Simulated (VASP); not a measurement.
# TaAs (I4_1md) in VASP: settings compared

Aim: see how the results for TaAs move with the level of theory and the settings. Levels: PBE, PBE+D4, LDA+U. Tasks: single point.

Program: VASP 6.6.1. These are calculated values, not measurements. Logs are shortened: lines on timing, memory, paths and dates and some standing lists are left out, and cuts for length are marked.

**1. The cell of the first run**

Symmetry: I4_1md, No. 109, tetragonal system. The conventional cell has a = 3.444 Å, b = 3.444 Å, c = 11.736 Å, α = 90.00°, β = 90.00°, γ = 90.00°. Within 3.5 Å of Ta (site symmetry 2mm) lie 6 As at 2.61 to 2.62 Å and 8 Ta at 3.40 to 3.44 Å. Within 3.5 Å of As (site symmetry 2mm) lie 6 Ta at 2.61 to 2.62 Å and 8 As at 3.40 to 3.44 Å.

**2. Single point, PBE**

File INCAR:

```
SYSTEM = TaAs
ALGO = Normal
EDIFF = 1E-6
ENCUT = 520
GGA = PE
ISIF = 2
ISMEAR = 0
LASPH = .True.
LCHARG = .False.
LREAL = .False.
LWAVE = .False.
NBANDS = 24
NELM = 100
PREC = Accurate
SIGMA = 0.017
```

File KPOINTS:

```
k-points
0
Gamma
  11 11 11
  0 0 0
```

File POSCAR:

```
TaAs
1.0
   -1.7218133622      1.7218133622      5.8679415361
    1.7218133622     -1.7218133622      5.8679415361
    1.7218133622      1.7218133622     -5.8679415361
Ta As
2 2
Direct
    0.4999673000      0.4999673000      0.0000000000
    0.2499673000      0.7499673000      0.5000000000
    0.0826321200      0.0826321200      0.0000000000
    0.8326321200      0.3326321200      0.5000000000
```

Potentials or basis: VASP PAW PBE potentials, release 64 (Ta_pv, As).

The run is started by

```
$ cat potpaw_PBE.64/Ta_pv/POTCAR potpaw_PBE.64/As/POTCAR > POTCAR
$ mpirun -np 1 vasp_std > vasp.out
```

OUTCAR:

```text
SYSTEM = TaAs
   EDIFF = 1E-6
   ENCUT = 520
   GGA = PE
   ISIF = 2
   ISMEAR = 0
   LASPH = .True.
   LREAL = .False.
   NELM = 100
   PREC = Accurate

 ion  position               nearest neighbor table
   1  0.500  0.500  0.000-   4 2.61   4 2.61   3 2.62   3 2.62   3 2.62   3 2.62   2 3.40   2 3.40
                             2 3.40   2 3.40
   2  0.250  0.750  0.500-   3 2.61   3 2.61   4 2.62   4 2.62   4 2.62   4 2.62   1 3.40   1 3.40
                             1 3.40   1 3.40
   3  0.083  0.083  0.000-   2 2.61   2 2.61   1 2.62   1 2.62   1 2.62   1 2.62
   4  0.833  0.333  0.500-   1 2.61   1 2.61   2 2.62   2 2.62   2 2.62   2 2.62

  LATTYP: Found a body centered tetragonal cell.
 ALAT       =     3.4436267244
 C/A-ratio  =     3.4080009279

  Lattice vectors:

 A1 = (  -1.7218133622,   1.7218133622,   5.8679415361)
 A2 = (   1.7218133622,  -1.7218133622,   5.8679415361)
 A3 = (   1.7218133622,   1.7218133622,  -5.8679415361)

Analysis of symmetry for initial positions (statically):
=====================================================================
 Subroutine PRICEL returns:
 Original cell was already a primitive cell.

 Routine SETGRP: Setting up the symmetry group for a
 body centered tetragonal supercell.

 Subroutine GETGRP returns: Found  8 space group operations
 (whereof  4 operations were pure point group operations)
 out of a pool of 16 trial point group operations.

The static configuration has the point symmetry C_2v.
 The point group associated with its full space group is C_4v.

Analysis of symmetry for dynamics (positions and initial velocities):
=====================================================================
 Subroutine PRICEL returns:
 Original cell was already a primitive cell.

 Routine SETGRP: Setting up the symmetry group for a
 body centered tetragonal supercell.

 Subroutine GETGRP returns: Found  8 space group operations
 (whereof  4 operations were pure point group operations)
 out of a pool of 16 trial point group operations.

The dynamic configuration has the point symmetry C_2v.
 The point group associated with its full space group is C_4v.

 Subroutine INISYM returns: Found  8 space group operations
 (whereof  4 operations are pure point group operations),
 and found     1 'primitive' translations

----------------------------------------------------------------------------------------

                                     Primitive cell

  volume of cell :      69.5854

  direct lattice vectors                    reciprocal lattice vectors
    -1.721813362  1.721813362  5.867941536     0.000000000  0.290391520  0.085208756
     1.721813362 -1.721813362  5.867941536     0.290391520  0.000000000  0.085208756
     1.721813362  1.721813362 -5.867941536     0.290391520  0.290391520  0.000000000

  length of vectors
     6.353111079  6.353111079  6.353111079     0.302634709  0.302634709  0.410675626

  position of ions in fractional coordinates (direct lattice)
     0.499967300  0.499967300  0.000000000
     0.249967300  0.749967300  0.500000000
     0.082632120  0.082632120  0.000000000
     0.832632120  0.332632120  0.500000000

  ion indices of the primitive-cell ions
   primitive index   ion index
                 1           1
                 2           2
                 3           3
                 4           4

----------------------------------------------------------------------------------------

 KPOINTS: k-points

Automatic generation of k-mesh.
 Grid dimensions read from file:
 generate k-points for:   11   11   11

 Generating k-lattice:

  Cartesian coordinates                     Fractional coordinates (reciprocal lattice)
     0.000000000  0.026399229  0.007746251     0.090909091  0.000000000  0.000000000
     0.026399229  0.000000000  0.007746251     0.000000000  0.090909091  0.000000000
     0.026399229  0.026399229  0.000000000     0.000000000  0.000000000  0.090909091

  Length of vectors
     0.027512246  0.027512246  0.037334148

  Shift w.r.t. Gamma in fractional coordinates (k-lattice)
     0.000000000  0.000000000  0.000000000

 Subroutine IBZKPT returns following result:
 ===========================================

 Found    126 irreducible k-points:

 Following reciprocal coordinates:
            Coordinates               Weight
  0.000000  0.000000  0.000000      1.000000
  0.090909  0.000000 -0.000000      8.000000
  0.181818  0.000000  0.000000      8.000000
  0.272727  0.000000  0.000000      8.000000
  0.363636  0.000000  0.000000      8.000000
  0.454545  0.000000  0.000000      8.000000
[... 16 lines left out ...]
 -0.272727  0.181818 -0.000000     16.000000
 -0.181818  0.181818  0.000000      4.000000
 [... further k-points ...]
   k-points           NKPTS =    126   k-points in BZ     NKDIM =    126   number of bands    NBANDS=     24
   number of dos      NEDOS =    301   number of ions     NIONS =      4
   total plane-waves  NPLWV = 110592
   dimension x,y,z NGX =    48 NGY =   48 NGZ =   48
   dimension x,y,z NGXF=    96 NGYF=   96 NGZF=   96
   ions per type =               2   2
   NGX,Y,Z   is equivalent  to a cutoff of  12.56, 12.56, 12.56 a.u.
   NGXF,Y,Z  is equivalent  to a cutoff of  25.12, 25.12, 25.12 a.u.
 SYSTEM =  TaAs
   PREC   = accura    normal or accurate (medium, high low for compatibility)
   ISTART =      0    job   : 0-new  1-cont  2-samecut
   ICHARG =      2    charge: 1-file 2-atom 10-const
   ISPIN  =      1    spin polarized calculation?
   LNONCOLLINEAR =      F non collinear calculations
   LSORBIT =      F    spin-orbit coupling
   LASPH  =      T    aspherical Exc in radial PAW
   ENCUT  =  520.0 eV  38.22 Ry    6.18 a.u.  11.81 11.81 11.81*2*pi/ulx,y,z
   NELM   =    100;   NELMIN=  2; NELMDL= -5     # of ELM steps
   EDIFF  = 0.1E-05   stopping-criterion for ELM
   LREAL  =      F    real-space projection
   EDIFFG = 0.1E-04   stopping-criterion for IOM
   NSW    =      0    number of steps for IOM
   IBRION =     -1    ionic relax: 0-MD 1-quasi-New 2-CG
   NFREE  =      0    steps in history (QN), initial steepest desc. (CG)
   ISIF   =      2    stress and relaxation
   ISYM   =      2    0-nonsym 1-usesym 2-fastsym
   POTIM  = 0.5000    time-step for ionic-motion
   TEBEG  =    0.0;   TEEND  =   0.0 temperature during run
   PSTRESS=    0.0 pullay stress
   NELECT =      32.0000    total number of electrons
   NUPDOWN=      -1.0000    fix difference up-down
   EMIN   =  10.00;   EMAX   =-10.00  energy-range for DOS
   EFERMI =   0.00;   METHOD = LEGACY
   ISMEAR =     0;   SIGMA  =   0.02  broadening in eV -4-tet -1-fermi 0-gaus
   EFERMI_NEDOS =   21; number of points for ismear=-14 and -15
   IALGO  =     38    algorithm
   IMIX   =      4    mixing-type and parameters
     AMIX     =   0.40;   BMIX     =  1.00
     AMIX_MAG =   1.60;   BMIX_MAG =  1.00
  volume/ion in A,a.u.               =      17.40       117.40
  Fermi-wavevector in a.u.,A,eV,Ry     =   1.263627  2.387909 21.725142  1.596753
  Thomas-Fermi vector in A             =   2.396974
   LORBIT       =      0    0 simple, 1 ext, 2 COOP (PROOUT), +10 PAW based schemes
   GGA     = PE    functional components
   LHFCALC =     F    Hartree Fock is set to
   AEXX    =    0.0000 exact exchange contribution
   IVDW    =     0    specifies the selected vdW correction
   LEPSILON=     F    determine dielectric tensor
   LRPA    =     F    only Hartree local field effects (RPA)
 non-spin polarized calculation
 Gauss-broadening in eV      SIGMA  =   0.02
  energy-cutoff  :      520.00
  volume of cell :       69.59
 maximum number of plane-waves:      1897
   NGX = 23   NGY = 23   NGZ = 23

 number of electron      32.0000002 magnetization

 Free energy of the ion-electron system (eV)
  ---------------------------------------------------
  ext. energy  EPLUGINS =         0.00000000
  ---------------------------------------------------
  free energy    TOTEN  =       -35.10444370 eV

  energy without entropy =      -35.10429418  energy(sigma->0) =      -35.10436894

 E-fermi :   6.9927     XC(G=0): -11.9088

 val. band max:        6.9921721215   @ k =  -0.1818  -0.4545   0.1818
 cond. band min:       7.0002596130   @ k =  -0.1818   0.3636   0.1818
 fundamental gap:      0.0080874916
 Fermi energy:         6.9927224804

 k-point     1 :       0.0000    0.0000    0.0000
  band No.  band energies     occupation
      1     -28.0095      2.00000
      2     -27.9654      2.00000
      3     -27.9654      2.00000
      4     -27.8179      2.00000
      5     -27.8179      2.00000
      6     -27.7733      2.00000
[... 16 lines left out ...]
     23      11.0727      0.00000
     24      11.0729      0.00000

 k-point     2 :       0.0909    0.0000   -0.0000
  band No.  band energies     occupation
      1     -28.0067      2.00000
      2     -27.9765      2.00000
      3     -27.9642      2.00000
      4     -27.8304      2.00000
      5     -27.8165      2.00000
      6     -27.7744      2.00000
[... 16 lines left out ...]
     23      10.7531      0.00000
     24      11.4619      0.00000

 k-point     3 :       0.1818    0.0000    0.0000
  band No.  band energies     occupation
      1     -28.0218      2.00000
      2     -27.9831      2.00000
      3     -27.9611      2.00000
      4     -27.8622      2.00000
      5     -27.8126      2.00000
      6     -27.7793      2.00000
[... 16 lines left out ...]
     23      11.2102      0.00000
     24      12.3253      0.00000
[... 514 lines left out ...]
 k-point    23 :      -0.2727    0.1818   -0.0000
  band No.  band energies     occupation
      1     -28.0586      2.00000
      2     -28.0084      2.00000
      3     -27.9559      2.00000
      4     -27.8960      2.00000
      5     -27.8507      2.00000
      6     -27.7813      2.00000
[... 16 lines left out ...]
     23      11.3966      0.00000
     24      12.8481      0.00000

 k-point    24 :      -0.1818    0.1818    0.0000
  band No.  band energies     occupation
      1     -28.0182      2.00000
      2     -28.0110      2.00000
      3     -27.9683      2.00000
      4     -27.8615      2.00000
      5     -27.8523      2.00000
      6     -27.7759      2.00000
[... 16 lines left out ...]
     23      11.0008      0.00000
     24      12.3873      0.00000

 [... further k-points ...]

------------------------ aborting loop because EDIFF is reached ----------------------------------------

  FORCE on cell =-STRESS in cart. coord.  units (eV):
  Direction    XX          YY          ZZ          XY          YZ          ZX
  --------------------------------------------------------------------------------------
  -------------------------------------------------------------------------------------
  Total        1.2883630      1.2883630      0.8035470      0.0000000      0.0000000      0.0000000
  in kB       29.6640809     29.6640809     18.5013731      0.0000000      0.0000000      0.0000000
  external PRESSURE =      25.9431783 kB  Pullay stress =       0.0000000 kB

 VOLUME and BASIS-vectors are now :
 -----------------------------------------------------------------------------
  energy-cutoff  :      520.00
  volume of cell :       69.59
      direct lattice vectors                 reciprocal lattice vectors
    -1.721813362  1.721813362  5.867941536     0.000000000  0.290391520  0.085208756
     1.721813362 -1.721813362  5.867941536     0.290391520  0.000000000  0.085208756
     1.721813362  1.721813362 -5.867941536     0.290391520  0.290391520  0.000000000

 POSITION                                       TOTAL-FORCE (eV/Angst)
 -----------------------------------------------------------------------------------
      0.00000      0.00000      5.86756        -0.000000     -0.000000      0.027775
      1.72181      0.00000      2.93359        -0.000000     -0.000000      0.027775
      0.00000      0.00000      0.96976         0.000000     -0.000000     -0.027775
      0.00000      1.72181      3.90373        -0.000000      0.000000     -0.027775
 -----------------------------------------------------------------------------------
    total drift:                                0.000000      0.000000      0.000229

  FREE ENERGIE OF THE ION-ELECTRON SYSTEM (eV)
  ---------------------------------------------------
  free  energy   TOTEN  =       -35.1044436987 eV

  energy  without entropy=      -35.1042941822  energy(sigma->0) =      -35.10436894
```

Wall time 3.8 min (1 thread of AMD EPYC 9R45 (Zen 5), shared host); peak memory 0.41 GiB.

Results:

* Free energy: -35.1044 eV
* Pressure: 2.6 GPa
* Largest force: 0.028 eV/Å
* Band gap on the k mesh: 0.01 eV (least direct gap 0.04 eV)

Forces in eV/Å, atoms in the order of the input:
```
Ta   0.000  0.000  0.028
Ta   0.000  0.000  0.028
As   0.000  0.000 -0.028
As   0.000  0.000 -0.028
```

Caveat: spin-orbit coupling is left out, which moves the levels of the heavy elements. A k mesh can miss the band edges.

[end of part 1 of 3]

The gap in the log of VASP goes by the Fermi energy; the results here count the filled bands.